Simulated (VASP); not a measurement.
Set up this calculation in VASP 6.6.1, as the native input.

| Quantity | Value |
| --- | --- |
| Task | single point |
| Functional | LDA |
| Potentials or basis | VASP PAW LDA potentials, release 64 (Zn, In_d) |
| Cutoff | 500 eV |
| k mesh | 6 × 6 × 6 |
| Occupations | fermi-dirac, width 0.05 eV |
| Spin | no spin polarisation |
| Dipole correction | no |
| Further INCAR settings | ALGO = Normal; EDIFF = 1e-06; NBANDS = 34 |

The structure of ZnIn3 lies in POSCAR:

```
ZnIn3
1.0
   -2.2611130000      2.2611130000      4.8342060000
    2.2611130000     -2.2611130000      4.8342060000
    2.2611130000      2.2611130000     -4.8342060000
Zn In
1 3
Direct
    0.0000000000      0.0000000000      0.0000000000
    0.7500000000      0.2500000000      0.5000000000
    0.2500000000      0.7500000000      0.5000000000
    0.5000000000      0.5000000000      0.0000000000
```

One way to write it, as run:

INCAR

```
SYSTEM = ZnIn3
  ALGO = Normal
  EDIFF = 1E-6
  ENCUT = 500
  GGA_COMPAT = .FALSE.
  ISIF = 2
  ISMEAR = -1
  LASPH = .TRUE.
  LCHARG = .FALSE.
  LREAL = .FALSE.
  LWAVE = .FALSE.
  NBANDS = 34
  NELM = 120
  PREC = Accurate
  SIGMA = 0.05
```

KPOINTS

```
k-points
0
G
  6 6 6
  0 0 0
```

Potentials or basis: VASP PAW LDA potentials, release 64 (Zn, In_d).

The run is started by

```console
$ cat potpaw_LDA.64/Zn/POTCAR potpaw_LDA.64/In_d/POTCAR > POTCAR
$ mpirun -np 1 vasp_std > vasp.out
```

Results of the run:

```yaml
Pressure: -4.4 GPa
Band_gap_on_the_k_mesh: zero (an odd number of electrons rules out a gap without spin polarisation)
```

Caveat: the cell stands under tension; spin-orbit coupling is left out, which moves the levels of the heavy elements.

Wall time 110 s on 1 thread of Intel(R) Xeon(R) Processor (Emerald Rapids), with other jobs on the host, peak memory 0.25 GiB.
